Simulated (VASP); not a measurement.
# TeWSe in VASP: single point with PBEsol

Aim: the single point of TeWSe with PBEsol.

Program: VASP 6.6.1. These are calculated values, not measurements. Logs are shortened: lines on timing, memory, paths and dates and some standing lists are left out, and cuts for length are marked.

### 1 The cell of the first run

The cell holds a slab with vacuum, 3 atoms: a = 3.303 Å, b = 3.303 Å, c = 25.040 Å, α = 90.00°, β = 90.00°, γ = 120.00°.

### 2 Single point, PBEsol

INCAR reads:

```
SYSTEM = TeWSe
ALGO = Normal
DIPOL = 0.5 0.5 0.626
EDIFF = 1E-6
ENCUT = 400
GGA = PS
GGA_COMPAT = .False.
IDIPOL = 3
ISIF = 2
ISMEAR = 0
LASPH = .True.
LCHARG = .False.
LDIPOL = .True.
LREAL = .False.
LWAVE = .False.
NBANDS = 20
NELM = 120
NELMDL = -8
PREC = Accurate
SIGMA = 0.04
```

KPOINTS reads:

```
k-points
0
Gamma
  12 12 1
  0 0 0
```

POSCAR reads:

```
TeWSe
1.0
    3.3033090957      0.0000000000      0.0000000000
   -1.6516545479      2.8607495934      0.0000000000
    0.0000000000      0.0000000000     25.0400000000
Se W Te
1 1 1
Direct
    0.0000000000      0.0000000000      0.5567516820
    0.3333333333      0.6666666667      0.6223813095
    0.0000000000      0.0000000000      0.6982081848
```

Potentials or basis: VASP PAW PBE potentials, release 64 (Se, W_sv, Te).

Run with:

```bash
cat potpaw_PBE.64/Se/POTCAR potpaw_PBE.64/W_sv/POTCAR potpaw_PBE.64/Te/POTCAR > POTCAR
mpirun -np 1 vasp_std > vasp.out
```

OUTCAR:

```text
SYSTEM = TeWSe
   EDIFF = 1E-6
   ENCUT = 400
   GGA = PS
   ISIF = 2
   ISMEAR = 0
   LASPH = .True.
   LREAL = .False.
   NELM = 120
   NELMDL = -8
   PREC = Accurate

 ion  position               nearest neighbor table
   1  0.000  0.000  0.557-   2 2.52   2 2.52   2 2.52
   2  0.333  0.667  0.622-   1 2.52   1 2.52   1 2.52   3 2.69   3 2.69   3 2.69
   3  0.000  0.000  0.698-   2 2.69   2 2.69   2 2.69

  LATTYP: Found a hexagonal cell.
 ALAT       =     3.3033090957
 C/A-ratio  =     7.5802776169

  Lattice vectors:

 A1 = (   3.3033090957,   0.0000000000,   0.0000000000)
 A2 = (  -1.6516545479,   2.8607495934,   0.0000000000)
 A3 = (   0.0000000000,   0.0000000000,  25.0400000000)

Analysis of symmetry for initial positions (statically):
=====================================================================
 Subroutine PRICEL returns:
 Original cell was already a primitive cell.

 Routine SETGRP: Setting up the symmetry group for a
 hexagonal supercell.

 Subroutine GETGRP returns: Found  6 space group operations
 (whereof  6 operations were pure point group operations)
 out of a pool of 24 trial point group operations.

The static configuration has the point symmetry C_3v.

Analysis of symmetry for dynamics (positions and initial velocities):
=====================================================================
 Subroutine PRICEL returns:
 Original cell was already a primitive cell.

 Routine SETGRP: Setting up the symmetry group for a
 hexagonal supercell.

 Subroutine GETGRP returns: Found  6 space group operations
 (whereof  6 operations were pure point group operations)
 out of a pool of 24 trial point group operations.

The dynamic configuration has the point symmetry C_3v.

 Subroutine INISYM returns: Found  6 space group operations
 (whereof  6 operations are pure point group operations),
 and found     1 'primitive' translations

----------------------------------------------------------------------------------------

                                     Primitive cell

  volume of cell :     236.6265

  direct lattice vectors                    reciprocal lattice vectors
     3.303309096  0.000000000  0.000000000     0.302726742  0.174779366  0.000000000
    -1.651654548  2.860749593  0.000000000     0.000000000  0.349558732  0.000000000
     0.000000000  0.000000000 25.040000000     0.000000000  0.000000000  0.039936102

  length of vectors
     3.303309096  3.303309096 25.040000000     0.349558732  0.349558732  0.039936102
[... 83 lines left out ...]
   ISIF   =      2    stress and relaxation
   ISYM   =      2    0-nonsym 1-usesym 2-fastsym
   POTIM  = 0.5000    time-step for ionic-motion
   TEBEG  =    0.0;   TEEND  =   0.0 temperature during run
   PSTRESS=    0.0 pullay stress
   NELECT =      26.0000    total number of electrons
   NUPDOWN=      -1.0000    fix difference up-down
   EMIN   =  10.00;   EMAX   =-10.00  energy-range for DOS
   EFERMI =   0.00;   METHOD = LEGACY
   ISMEAR =     0;   SIGMA  =   0.04  broadening in eV -4-tet -1-fermi 0-gaus
   EFERMI_NEDOS =   21; number of points for ismear=-14 and -15
   IALGO  =     38    algorithm
   IMIX   =      4    mixing-type and parameters
     AMIX     =   0.40;   BMIX     =  1.00
     AMIX_MAG =   1.60;   BMIX_MAG =  1.00
  volume/ion in A,a.u.               =      78.88       532.28
  Fermi-wavevector in a.u.,A,eV,Ry     =   0.784112  1.481757  8.365294  0.614832
  Thomas-Fermi vector in A             =   1.888178
   LORBIT       =      0    0 simple, 1 ext, 2 COOP (PROOUT), +10 PAW based schemes
   GGA     = PS    functional components
   LHFCALC =     F    Hartree Fock is set to
   AEXX    =    0.0000 exact exchange contribution
   IVDW    =     0    specifies the selected vdW correction
   LEPSILON=     F    determine dielectric tensor
   LRPA    =     F    only Hartree local field effects (RPA)
 non-spin polarized calculation
 Gauss-broadening in eV      SIGMA  =   0.04
  energy-cutoff  :      400.00
  volume of cell :      236.63
 maximum number of plane-waves:      4353
 NGX is ok and might be reduce to    24
   NGX = 11   NGY = 11   NGZ = 81

 dipolmoment           0.000000      0.000000      0.000002 electrons x Angstroem

 number of electron      25.9999994 magnetization

 dipolmoment           0.000000      0.000000     -0.036234 electrons x Angstroem

 Free energy of the ion-electron system (eV)
  ---------------------------------------------------
  ext. energy  EPLUGINS =         0.00000000
  ---------------------------------------------------
  free energy    TOTEN  =       -21.99977849 eV

  energy without entropy =      -21.99977849  energy(sigma->0) =      -21.99977849

 E-fermi :  -1.2234     XC(G=0):  -3.4216

 val. band max:       -1.5742972709   @ k =   0.3333   0.3333   0.0000
 cond. band min:      -0.1178820191   @ k =   0.1667   0.1667   0.0000
 fundamental gap:      1.4564152518
 Fermi energy:        -1.2234468444

 k-point     1 :       0.0000    0.0000    0.0000
  band No.  band energies     occupation
      1     -75.2810      2.00000
      2     -39.5945      2.00000
      3     -39.4010      2.00000
      4     -39.4010      2.00000
      5     -15.9468      2.00000
      6     -14.5370      2.00000
[... 426 lines left out ...]
     19       4.5412      0.00000
     20       6.6184      0.00000

------------------------ aborting loop because EDIFF is reached ----------------------------------------

 vacuum level on the upper side and lower side of the slab       (xc-potential included)        -0.347         0.330

  FORCE on cell =-STRESS in cart. coord.  units (eV):
  Direction    XX          YY          ZZ          XY          YZ          ZX
  --------------------------------------------------------------------------------------
  -------------------------------------------------------------------------------------
  Total        2.1953883      2.1953883      0.4256496     -0.0000000      0.0000000      0.0000000
  in kB       14.8647817     14.8647817      2.8820361     -0.0000000      0.0000000      0.0000000
  external PRESSURE =      10.8705332 kB  Pullay stress =       0.0000000 kB

 VOLUME and BASIS-vectors are now :
 -----------------------------------------------------------------------------
  energy-cutoff  :      400.00
  volume of cell :      236.63
      direct lattice vectors                 reciprocal lattice vectors
     3.303309096  0.000000000  0.000000000     0.302726742  0.174779366  0.000000000
    -1.651654548  2.860749593  0.000000000     0.000000000  0.349558732  0.000000000
     0.000000000  0.000000000 25.040000000     0.000000000  0.000000000  0.039936102

 POSITION                                       TOTAL-FORCE (eV/Angst)
 -----------------------------------------------------------------------------------
      0.00000      0.00000     13.94106        -0.000000      0.000000     -0.150052
     -0.00000      1.90717     15.58443         0.000000     -0.000000      0.043338
      0.00000      0.00000     17.48313         0.000000      0.000000      0.106715
 -----------------------------------------------------------------------------------
    total drift:                               -0.000000     -0.000000      0.000516

  FREE ENERGIE OF THE ION-ELECTRON SYSTEM (eV)
  ---------------------------------------------------
  free  energy   TOTEN  =       -21.9997784852 eV

  energy  without entropy=      -21.9997784852  energy(sigma->0) =      -21.99977849

 vacuum level on the upper side and lower side of the slab         3.019         3.712
```

stdout:

```text
POSCAR found type information on POSCAR SeW Te
 POSCAR found :  3 types and       3 ions
 scaLAPACK will be used
 -----------------------------------------------------------------------------
|                                                                             |
|                                                                             |
|     You enforced a specific xc type in the INCAR file but a different       |
|     I HOPE YOU KNOW WHAT YOU ARE DOING!                                     |
|                                                                             |
 -----------------------------------------------------------------------------

 LDA part: xc-table for (Slater+PW92), standard interpolation
 POSCAR, INCAR and KPOINTS ok, starting setup
 FFT: planning ... GRIDC
 FFT: planning ... GRID_SOFT
 FFT: planning ... GRID
 WAVECAR not read
 entering main loop
```

Wall time 2.1 min (1 thread of AMD EPYC 7R43 (Zen 3), shared host); peak memory 0.3 GiB.

Results:

```
Free energy            : -21.9998 eV
Largest force          : 0.150 eV/Å
Band gap on the k mesh : 1.46 eV (least direct gap 1.81 eV)
```

Forces in eV/Å, atoms in the order of the input:
```
Se   0.000  0.000 -0.150
W    0.000  0.000  0.043
Te   0.000  0.000  0.107
```

Caveat: the PAW data sets were made with another functional, which shifts forces and pressure a little; spin-orbit coupling is left out, which moves the levels of the heavy elements.
